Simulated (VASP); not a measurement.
**GaN: single point with LDA**

System: GaN, a slab with vacuum.

```
Ga N
1.0
     9.56700    0.00000    0.00000
     0.00000   10.37000    0.00000
     0.00000    0.00000   21.94410
Ga N
36 36
Cartesian
  1.5945 0.0000 2.5000
  0.0000 2.5925 3.4206
  0.0000 0.0644 5.3010
  1.5945 2.6656 6.1724
  1.5946 0.0435 8.1451
  0.0001 2.8103 8.7187
  1.5945 5.1850 2.5000
  0.0000 7.7775 3.4206
  0.0000 5.2494 5.3009
  1.5945 7.8504 6.1725
  1.5944 5.2285 8.1455
  -0.0001 7.9962 8.7192
  4.7835 0.0000 2.5000
  3.1890 2.5925 3.4206
  3.1890 0.0644 5.3010
  4.7835 2.6654 6.1723
  4.7836 0.0436 8.1455
  3.1890 2.8107 8.7187
  4.7835 5.1850 2.5000
  3.1890 7.7775 3.4206
  3.1890 5.2494 5.3009
  4.7835 7.8506 6.1723
  4.7835 5.2285 8.1451
  3.1890 7.9958 8.7189
  7.9725 0.0000 2.5000
  6.3780 2.5925 3.4206
  6.3781 0.0644 5.3010
  7.9725 2.6655 6.1724
  7.9724 0.0435 8.1453
  6.3781 2.8111 8.7188
  7.9725 5.1850 2.5000
  6.3780 7.7775 3.4206
  6.3781 5.2494 5.3008
  7.9726 7.8504 6.1724
  7.9727 5.2285 8.1453
  6.3780 7.9954 8.7189
  1.5945 1.9547 2.5000
  0.0000 4.5472 3.4206
  0.0000 2.0046 5.3255
  1.5945 4.6105 6.1932
  1.5946 1.9894 8.0897
  0.0001 4.6167 8.9651
  1.5945 7.1397 2.5000
  0.0000 9.7322 3.4206
  0.0000 7.1896 5.3255
  1.5945 9.7952 6.1931
  1.5943 7.1746 8.0902
  0.0000 9.8027 8.9655
  4.7835 1.9547 2.5000
  3.1890 4.5472 3.4206
  3.1890 2.0046 5.3255
  4.7836 4.6103 6.1930
  4.7837 1.9896 8.0899
  3.1890 4.6171 8.9649
  4.7835 7.1397 2.5000
  3.1890 9.7322 3.4206
  3.1890 7.1897 5.3255
  4.7836 9.7954 6.1931
  4.7834 7.1744 8.0898
  3.1891 9.8023 8.9652
  7.9725 1.9547 2.5000
  6.3780 4.5472 3.4206
  6.3780 2.0047 5.3254
  7.9725 4.6104 6.1931
  7.9724 1.9895 8.0898
  6.3781 4.6175 8.9651
  7.9725 7.1397 2.5000
  6.3780 9.7322 3.4206
  6.3780 7.1896 5.3255
  7.9726 9.7953 6.1931
  7.9727 7.1745 8.0900
  6.3780 9.8019 8.9650
```

| Item | Value |
| --- | --- |
| Program | VASP 6.6.1 |
| Task | single point |
| Functional | LDA |
| Potentials or basis | VASP PAW LDA potentials, release 64 (Ga_d, N) |
| Cutoff | 520 eV |
| k mesh | 1 × 1 × 1 |
| Occupations | gaussian, width 0.03 eV |
| Spin | no spin polarisation |

```
Largest force          : 2.817 eV/Å
Band gap on the k mesh : 0.69 eV
```

Forces on the atoms (eV/Å):
```
Ga   0.000  2.018  1.965
Ga   0.000 -0.946 -1.279
Ga   0.000  0.008  0.003
Ga   0.000  0.004  0.002
Ga   0.000 -0.009  0.084
Ga  -0.001  0.159 -0.275
Ga   0.000  2.018  1.965
Ga   0.000 -0.946 -1.280
Ga   0.000  0.008  0.004
Ga   0.000  0.004  0.003
Ga   0.001 -0.008  0.082
Ga   0.001  0.156 -0.276
Ga   0.000  2.018  1.965
Ga   0.000 -0.946 -1.279
Ga   0.000  0.009  0.003
Ga   0.000  0.005  0.002
Ga   0.000 -0.008  0.081
Ga   0.000  0.157 -0.275
Ga   0.000  2.018  1.965
Ga   0.000 -0.946 -1.279
Ga   0.000  0.008  0.005
Ga   0.000  0.004  0.003
Ga   0.000 -0.008  0.082
Ga  -0.001  0.157 -0.275
Ga   0.000  2.018  1.965
Ga   0.000 -0.946 -1.280
Ga   0.000  0.009  0.003
Ga   0.000  0.004  0.002
Ga   0.001 -0.008  0.082
Ga  -0.001  0.155 -0.275
Ga   0.000  2.018  1.965
Ga   0.000 -0.946 -1.280
Ga  -0.001  0.008  0.005
Ga   0.000  0.004  0.003
Ga   0.000 -0.008  0.083
Ga   0.000  0.158 -0.276
N    0.000 -0.751  0.860
N    0.000 -0.305 -0.780
N    0.000 -0.006  0.003
N    0.000 -0.031 -0.043
N    0.000  0.077 -0.022
N   -0.001 -0.216 -0.519
N    0.000 -0.751  0.860
N    0.000 -0.305 -0.779
N    0.000 -0.006  0.004
N    0.000 -0.030 -0.042
N    0.001  0.078 -0.023
N    0.000 -0.220 -0.520
N    0.000 -0.751  0.860
N    0.000 -0.305 -0.780
N    0.000 -0.006  0.003
N    0.000 -0.030 -0.042
N    0.000  0.077 -0.023
N    0.000 -0.217 -0.518
N    0.000 -0.751  0.861
N    0.000 -0.305 -0.779
N    0.000 -0.006  0.004
N    0.000 -0.030 -0.041
N    0.001  0.078 -0.022
N   -0.001 -0.218 -0.519
N    0.000 -0.751  0.860
N    0.000 -0.305 -0.780
N    0.000 -0.007  0.004
N    0.000 -0.031 -0.042
N    0.000  0.077 -0.022
N    0.000 -0.218 -0.519
N    0.000 -0.751  0.860
N    0.000 -0.305 -0.779
N    0.000 -0.006  0.004
N    0.000 -0.031 -0.041
N    0.000  0.078 -0.023
N    0.000 -0.217 -0.519
```

Levels at points of the mesh, in eV from the valence-band top:
```tsv
k point	band 322	band 323	band 324	band 325	band 326	band 327
(0.00, 0.00, 0.00)	-0.24	-0.24	0.00	0.69	1.43	1.77
```

It took 81 min on 1 thread of Intel Xeon 8259CL, with other jobs on the host, peak memory 1.2 GiB.

Caveat: the k points lie up to 0.66 Å⁻¹ apart; there is no dipole correction, which matters where the two faces differ; semilocal functionals underestimate gaps, and a narrow one can read as zero.
